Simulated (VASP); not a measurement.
# ScAl2As3 (P-62m) in VASP: a series of runs

ScAl2As3 is run at these levels: PBE; tasks: relaxation of cell and atoms, single point.

Program: VASP 6.6.1. These are calculated values, not measurements. Logs are shortened: lines on timing, memory, paths and dates and some standing lists are left out, and cuts for length are marked.

### Step 1. The cell of the first run

Symmetry: P-62m, No. 189, hexagonal system. Conventional cell: a = 5.248 Å, b = 5.248 Å, c = 4.772 Å, α = 90.00°, β = 90.00°, γ = 120.00°. Sc (site symmetry -62m) has 6 As at 2.84 Å and 6 Al at 3.03 Å within 3.7 Å. Al (site symmetry -6) has 12 As at 3.03 to 4.15 Å and 3 Al at 3.03 Å and 3 Sc at 3.03 Å within 4.2 Å. As (site symmetry m2m) has 6 As at 2.67 to 3.22 Å and 2 Sc at 2.84 Å and 4 Al at 3.03 Å within 3.5 Å.

The cell was generated, and may not be a known phase.

### Step 2. Relaxation of cell and atoms, PBE

Input file INCAR:

```
PREC = Accurate
ENCUT = 600
EDIFF = 1E-6
ISMEAR = 0
SIGMA = 0.1
LREAL = F
LASPH = T
NELM = 100
ALGO = Normal
ISIF = 3
LWAVE = F
LCHARG = F
GGA = PE
IBRION = 2
NSW = 90
EDIFFG = -0.04
```

Input file KPOINTS:

```
regular mesh
0
Gamma
  6 6 4
```

Input file POSCAR:

```
ScAl2As3
1.0
    5.2484920541      0.0000000000      0.0000000000
   -2.6242460271      4.5453274504      0.0000000000
    0.0000000000      0.0000000000      4.7720161025
Sc Al As
1 2 3
Direct
    0.0000000000      0.0000000000      0.0000000000
    0.3333333333      0.6666666667      0.0000000000
    0.6666666667      0.3333333333      0.0000000000
    0.2941482836      0.0000000000      0.5000000000
    0.0000000000      0.2941482836      0.5000000000
    0.7058517164      0.7058517164      0.5000000000
```

Potentials or basis: VASP PAW PBE potentials, release 64 (Sc_sv, Al, As).

Run with:

```console
> cat potpaw_PBE.64/Sc_sv/POTCAR potpaw_PBE.64/Al/POTCAR potpaw_PBE.64/As/POTCAR > POTCAR
> mpirun -np 1 vasp_std > vasp.out
```

OUTCAR:

```text
PREC = Accurate
   ENCUT = 600
   EDIFF = 1E-6
   ISMEAR = 0
   LREAL = F
   LASPH = T
   NELM = 100
   ISIF = 3
   GGA = PE
   IBRION = 2
   NSW = 90
   EDIFFG = -0.04

 ion  position               nearest neighbor table
   1  0.000  0.000  0.000-   6 2.84   6 2.84   4 2.84   4 2.84   5 2.84   5 2.84   2 3.03   3 3.03
                             3 3.03   2 3.03   3 3.03   2 3.03
   2  0.333  0.667  0.000-   4 3.03   4 3.03   5 3.03   5 3.03   6 3.03   6 3.03   3 3.03   3 3.03
                             1 3.03   1 3.03   1 3.03   3 3.03
   3  0.667  0.333  0.000-   5 3.03   5 3.03   4 3.03   4 3.03   6 3.03   6 3.03   2 3.03   2 3.03
                             1 3.03   1 3.03   1 3.03   2 3.03
   4  0.294  0.000  0.500-   6 2.67   5 2.67   1 2.84   1 2.84   2 3.03   2 3.03   3 3.03   3 3.03

   5  0.000  0.294  0.500-   6 2.67   4 2.67   1 2.84   1 2.84   3 3.03   3 3.03   2 3.03   2 3.03

   6  0.706  0.706  0.500-   4 2.67   5 2.67   1 2.84   1 2.84   2 3.03   2 3.03   3 3.03   3 3.03

  LATTYP: Found a hexagonal cell.
 ALAT       =     5.2484920541
 C/A-ratio  =     0.9092166004

  Lattice vectors:

 A1 = (   5.2484920541,   0.0000000000,   0.0000000000)
 A2 = (  -2.6242460271,   4.5453274504,   0.0000000000)
 A3 = (   0.0000000000,   0.0000000000,   4.7720161025)

Analysis of symmetry for initial positions (statically):
=====================================================================
 Subroutine PRICEL returns:
 Original cell was already a primitive cell.

 Routine SETGRP: Setting up the symmetry group for a
 hexagonal supercell.

 Subroutine GETGRP returns: Found 12 space group operations
 (whereof 12 operations were pure point group operations)
 out of a pool of 24 trial point group operations.

The static configuration has the point symmetry D_3h.

Analysis of symmetry for dynamics (positions and initial velocities):
=====================================================================
 Subroutine PRICEL returns:
 Original cell was already a primitive cell.

 Routine SETGRP: Setting up the symmetry group for a
 hexagonal supercell.

 Subroutine GETGRP returns: Found 12 space group operations
 (whereof 12 operations were pure point group operations)
 out of a pool of 24 trial point group operations.

The dynamic configuration has the point symmetry D_3h.

 Subroutine INISYM returns: Found 12 space group operations
 (whereof 12 operations are pure point group operations),
 and found     1 'primitive' translations

----------------------------------------------------------------------------------------

                                     Primitive cell

  volume of cell :     113.8418

  direct lattice vectors                    reciprocal lattice vectors
     5.248492054  0.000000000  0.000000000     0.190530916  0.110003076  0.000000000
    -2.624246027  4.545327450  0.000000000     0.000000000  0.220006152  0.000000000
     0.000000000  0.000000000  4.772016103     0.000000000  0.000000000  0.209555035

  length of vectors
     5.248492054  5.248492054  4.772016103     0.220006152  0.220006152  0.209555035

  position of ions in fractional coordinates (direct lattice)
     0.000000000  0.000000000  0.000000000
     0.333333333  0.666666667  0.000000000
     0.666666667  0.333333333  0.000000000
     0.294148284  0.000000000  0.500000000
     0.000000000  0.294148284  0.500000000
     0.705851716  0.705851716  0.500000000

  ion indices of the primitive-cell ions
   primitive index   ion index
                 1           1
                 2           2
                 3           3
                 4           4
                 5           5
                 6           6

----------------------------------------------------------------------------------------

 KPOINTS: regular mesh

Automatic generation of k-mesh.
 Grid dimensions read from file:
 generate k-points for:    6    6    4

 Generating k-lattice:

  Cartesian coordinates                     Fractional coordinates (reciprocal lattice)
     0.031755153  0.018333846  0.000000000     0.166666667  0.000000000  0.000000000
     0.000000000  0.036667692  0.000000000     0.000000000  0.166666667  0.000000000
     0.000000000  0.000000000  0.052388759     0.000000000  0.000000000  0.250000000

  Length of vectors
     0.036667692  0.036667692  0.052388759

  Shift w.r.t. Gamma in fractional coordinates (k-lattice)
     0.000000000  0.000000000  0.000000000

 Subroutine IBZKPT returns following result:
 ===========================================

 Found     21 irreducible k-points:

 Following reciprocal coordinates:
            Coordinates               Weight
  0.000000  0.000000  0.000000      1.000000
  0.166667  0.000000  0.000000      6.000000
  0.333333  0.000000  0.000000      6.000000
  0.500000  0.000000  0.000000      3.000000
  0.166667  0.166667  0.000000      6.000000
  0.333333  0.166667  0.000000     12.000000
[... 13 lines left out ...]
  0.333333  0.166667  0.500000     12.000000
  0.333333  0.333333  0.500000      2.000000
   k-points           NKPTS =     21   k-points in BZ     NKDIM =     21   number of bands    NBANDS=     20
   number of dos      NEDOS =    301   number of ions     NIONS =      6
   total plane-waves  NPLWV =  70560
   dimension x,y,z NGX =    42 NGY =   42 NGZ =   40
   dimension x,y,z NGXF=    84 NGYF=   84 NGZF=   80
   ions per type =               1   2   3
   NGX,Y,Z   is equivalent  to a cutoff of  13.30, 13.30, 13.94 a.u.
   NGXF,Y,Z  is equivalent  to a cutoff of  26.61, 26.61, 27.87 a.u.
 SYSTEM =  unknown system
   PREC   = accura    normal or accurate (medium, high low for compatibility)
   ISTART =      0    job   : 0-new  1-cont  2-samecut
   ICHARG =      2    charge: 1-file 2-atom 10-const
   ISPIN  =      1    spin polarized calculation?
   LNONCOLLINEAR =      F non collinear calculations
   LSORBIT =      F    spin-orbit coupling
   LASPH  =      T    aspherical Exc in radial PAW
   ENCUT  =  600.0 eV  44.10 Ry    6.64 a.u.  10.48 10.48  9.53*2*pi/ulx,y,z
   NELM   =    100;   NELMIN=  2; NELMDL= -5     # of ELM steps
   EDIFF  = 0.1E-05   stopping-criterion for ELM
   LREAL  =      F    real-space projection
   EDIFFG = -.4E-01   stopping-criterion for IOM
   NSW    =     90    number of steps for IOM
   IBRION =      2    ionic relax: 0-MD 1-quasi-New 2-CG
   NFREE  =      1    steps in history (QN), initial steepest desc. (CG)
   ISIF   =      3    stress and relaxation
   ISYM   =      2    0-nonsym 1-usesym 2-fastsym
   POTIM  = 0.5000    time-step for ionic-motion
   TEBEG  =    0.0;   TEEND  =   0.0 temperature during run
   PSTRESS=    0.0 pullay stress
   NELECT =      32.0000    total number of electrons
   NUPDOWN=      -1.0000    fix difference up-down
   EMIN   =  10.00;   EMAX   =-10.00  energy-range for DOS
   EFERMI =   0.00;   METHOD = LEGACY
   ISMEAR =     0;   SIGMA  =   0.10  broadening in eV -4-tet -1-fermi 0-gaus
   EFERMI_NEDOS =   21; number of points for ismear=-14 and -15
   IALGO  =     38    algorithm
   IMIX   =      4    mixing-type and parameters
     AMIX     =   0.40;   BMIX     =  1.00
     AMIX_MAG =   1.60;   BMIX_MAG =  1.00
  volume/ion in A,a.u.               =      18.97       128.04
  Fermi-wavevector in a.u.,A,eV,Ry     =   1.072402  2.026546 15.647327  1.150046
  Thomas-Fermi vector in A             =   2.208171
   LORBIT       =      0    0 simple, 1 ext, 2 COOP (PROOUT), +10 PAW based schemes
   GGA     = PE    functional components
   LHFCALC =     F    Hartree Fock is set to
   AEXX    =    0.0000 exact exchange contribution
   IVDW    =     0    specifies the selected vdW correction
   LEPSILON=     F    determine dielectric tensor
   LRPA    =     F    only Hartree local field effects (RPA)
 conjugate gradient relaxation of ions
 non-spin polarized calculation
 Gauss-broadening in eV      SIGMA  =   0.10
  energy-cutoff  :      600.00
  volume of cell :      113.84
 maximum number of plane-waves:      3836
 NGX is ok and might be reduce to    42

--------------------------------------- Ionic step        1  -------------------------------------------

 number of electron      32.0000004 magnetization

 Free energy of the ion-electron system (eV)
  ---------------------------------------------------
  ext. energy  EPLUGINS =         0.00000000
  ---------------------------------------------------
  free energy    TOTEN  =       -28.51058005 eV

  energy without entropy =      -28.48995905  energy(sigma->0) =      -28.50026955

------------------------ aborting loop because EDIFF is reached ----------------------------------------

  FORCE on cell =-STRESS in cart. coord.  units (eV):
  Direction    XX          YY          ZZ          XY          YZ          ZX
  --------------------------------------------------------------------------------------
  -------------------------------------------------------------------------------------
  Total       -0.0352578     -0.0352578      1.7462773      0.0000000     -0.0000000      0.0000000
  in kB       -0.4962086     -0.4962086     24.5766202      0.0000000     -0.0000000      0.0000000
  external PRESSURE =       7.8614010 kB  Pullay stress =       0.0000000 kB
[... 101 lines left out ...]
  FREE ENERGIE OF THE ION-ELECTRON SYSTEM (eV)
  ---------------------------------------------------
  free  energy   TOTEN  =       -28.5511494413 eV

  energy  without entropy=      -28.5362545545  energy(sigma->0) =      -28.54370200

[... ionic steps 4 to 8 ...]

--------------------------------------- Ionic step        9  -------------------------------------------

 number of electron      32.0000004 magnetization

------------------------ aborting loop because EDIFF is reached ----------------------------------------

  FORCE on cell =-STRESS in cart. coord.  units (eV):
  Direction    XX          YY          ZZ          XY          YZ          ZX
  --------------------------------------------------------------------------------------
  -------------------------------------------------------------------------------------
  Total        0.1440626      0.1440626      0.0604037     -0.0000000      0.0000000      0.0000000
  in kB        1.9761655      1.9761655      0.8285823     -0.0000000      0.0000000      0.0000000
  external PRESSURE =       1.5936377 kB  Pullay stress =       0.0000000 kB
[... 65 lines left out ...]
  energy  without entropy=      -28.5672945928  energy(sigma->0) =      -28.57272556

--------------------------------------- Ionic step       11  -------------------------------------------

 number of electron      32.0000004 magnetization

 Free energy of the ion-electron system (eV)
  ---------------------------------------------------
  ext. energy  EPLUGINS =         0.00000000
  ---------------------------------------------------
  free energy    TOTEN  =       -28.57895550 eV

  energy without entropy =      -28.56841439  energy(sigma->0) =      -28.57368495

 E-fermi :   5.9902     XC(G=0): -10.2706

 val. band max:        5.9503544283   @ k =   0.5000   0.0000   0.5000
 cond. band min:       6.0027511724   @ k =   0.1667   0.1667   0.2500
 fundamental gap:      0.0523967441
 Fermi energy:         5.9902146440

 k-point     1 :       0.0000    0.0000    0.0000
  band No.  band energies     occupation
      1     -43.3218      2.00000
      2     -21.9967      2.00000
      3     -21.9967      2.00000
      4     -21.9949      2.00000
      5      -7.9591      2.00000
      6      -2.9572      2.00000
[... 12 lines left out ...]
     19       8.4917      0.00000
[... 492 lines left out ...]
  FREE ENERGIE OF THE ION-ELECTRON SYSTEM (eV)
  ---------------------------------------------------
  free  energy   TOTEN  =       -28.5789555045 eV

  energy  without entropy=      -28.5684143935  energy(sigma->0) =      -28.57368495

 reached required accuracy - stopping structural energy minimisation
```

Wall time 13 min (1 thread of Intel Xeon 8259CL, shared host); peak memory 0.3 GiB.

What came out:

* Free energy: -28.5790 eV
* Relaxed volume: 19.55 Å³/atom
* Relaxed cell: a = 5.200 Å, b = 5.200 Å, c = 5.008 Å, α = 90.00°, β = 90.00°, γ = 120.00°
* Space group after relaxing (to 0.1 Å): P-62m (No. 189)
* Energy gained by relaxing: 11.4 meV/atom
* Ionic steps: 11
* Pressure after relaxing: 0.0 GPa
* Largest force after relaxing: 0.037 eV/Å
* Band gap on the k mesh: zero (bands 16 and 17 overlap by 0.76 eV)

Forces on the atoms (eV/Å):
```
Sc   0.000  0.000  0.000
Al   0.000  0.000  0.000
Al   0.000  0.000  0.000
As  -0.037  0.000  0.000
As   0.018 -0.032  0.000
As   0.018  0.032  0.000
```

The path:
| step | energy change (eV) | largest force (eV/Å) | pressure (GPa) | volume (Å³) |
| --- | --- | --- | --- | --- |
| 1 | 0.0000 | 0.1078 | 0.79 | 113.84 |
| 2 | -0.0211 | 0.1914 | -0.07 | 115.37 |
| 3 | -0.0406 | 0.3161 | -1.43 | 118.19 |
| 4 | -0.0518 | 0.2649 | -1.20 | 118.14 |
| 5 | -0.0621 | 0.1568 | -0.62 | 118.02 |
| 6 | -0.0621 | 0.1672 | -0.67 | 118.03 |
| 7 | -0.0654 | 0.1253 | -0.33 | 117.52 |
| 8 | -0.0671 | 0.0716 | 0.09 | 116.90 |
| 9 | -0.0672 | 0.0621 | 0.16 | 116.80 |
| 10 | -0.0676 | 0.0561 | 0.13 | 116.92 |
| 11 | -0.0684 | 0.0366 | 0.02 | 117.29 |

Final structure:
```
Sc Al As
1.0
     5.20016    0.00000    0.00000
    -2.60008    4.50347    0.00000
     0.00000    0.00000    5.00837
Sc Al As
1 2 3
Direct
  0.00000 0.00000 0.00000
  0.33333 0.66667 0.00000
  0.66667 0.33333 0.00000
  0.28557 0.00000 0.50000
  0.00000 0.28557 0.50000
  0.71443 0.71443 0.50000
```

Levels at points of the mesh, in eV from the Fermi level:
```
           k point  band 12  band 13  band 14  band 15  band 16  band 17  band 18  band 19  band 20
(0.00, 0.00, 0.00)    -4.02    -3.21    -1.42    -1.42    -0.22    -0.22     2.30     2.50     2.50
(0.50, 0.00, 0.00)    -2.85    -2.14    -1.94    -1.31    -0.44     0.33     0.60     1.49     1.72
(0.00, 0.00, 0.50)    -2.65    -2.65    -2.36    -1.91    -0.88    -0.46    -0.46     2.43     2.43
(0.50, 0.00, 0.50)    -2.23    -1.68    -0.91    -0.04     0.14     0.36     1.72     1.84     2.27
```

### Step 3. Single point, PBE

This run uses another cell than the first one, of 19.47 Å³/atom.

Input file INCAR:

```
PREC = Accurate ; ENCUT = 520
EDIFF = 1E-6 ; ISMEAR = 0
SIGMA = 0.1 ; LREAL = F
LASPH = T ; NELM = 100
ALGO = Normal ; ISIF = 2
LWAVE = F ; LCHARG = T
GGA = PE ; LELF = T
LVHAR = T ; NBANDS = 25
```

Input file KPOINTS:

```
Automatic mesh
0
Gamma
  12 12 8
```

Input file POSCAR:

```
ScAl2As3
1.0
    5.2047708224      0.0000000000      0.0000000000
   -2.6023854112      4.5074637531      0.0000000000
    0.0000000000      0.0000000000      4.9800320969
Sc Al As
1 2 3
Direct
    0.0000000000      0.0000000000      0.0000000000
    0.3333333333      0.6666666667      0.0000000000
    0.6666666667      0.3333333333      0.0000000000
    0.2853196606      0.0000000000      0.5000000000
    0.0000000000      0.2853196606      0.5000000000
    0.7146803394      0.7146803394      0.5000000000
```

Potentials or basis: VASP PAW PBE potentials, release 64 (Sc_sv, Al, As).

Run with:

```console
> cat potpaw_PBE.64/Sc_sv/POTCAR potpaw_PBE.64/Al/POTCAR potpaw_PBE.64/As/POTCAR > POTCAR
> mpirun -np 1 vasp_std > vasp.out
```

Wall time 7.8 min (1 thread of Intel Xeon 8259CL, shared host); peak memory 0.43 GiB.

Results (log left out):

| Item | Value |
| --- | --- |
| Free energy | -28.5623 eV |
| Pressure | 0.2 GPa |
| Largest force | 0.048 eV/Å |
| Band gap on the k mesh | zero (bands 16 and 17 overlap by 0.78 eV) |

Forces on the atoms (eV/Å):
```
Sc   0.000  0.000  0.000
Al   0.000  0.000  0.000
Al   0.000  0.000  0.000
As   0.048  0.000  0.000
As  -0.024  0.042  0.000
As  -0.024 -0.042  0.000
```

Levels at points of the mesh, in eV from the Fermi level:
```csv
k point,band 12,band 13,band 14,band 15,band 16,band 17,band 18,band 19,band 20,band 21
"(0.00, 0.00, 0.00)",-4.00,-3.26,-1.47,-1.47,-0.20,-0.20,2.34,2.50,2.50,2.86
"(0.50, 0.00, 0.00)",-2.83,-2.20,-1.99,-1.36,-0.45,0.33,0.56,1.48,1.72,2.57
"(0.00, 0.00, 0.50)",-2.70,-2.70,-2.39,-1.91,-0.92,-0.49,-0.49,2.44,2.44,2.90
"(0.50, 0.00, 0.50)",-2.26,-1.73,-0.95,-0.10,0.13,0.34,1.69,1.88,2.32,2.84
```

(Part 1 of 2 ends here.)

The gap in the log of VASP goes by the Fermi energy; the results here count the filled bands.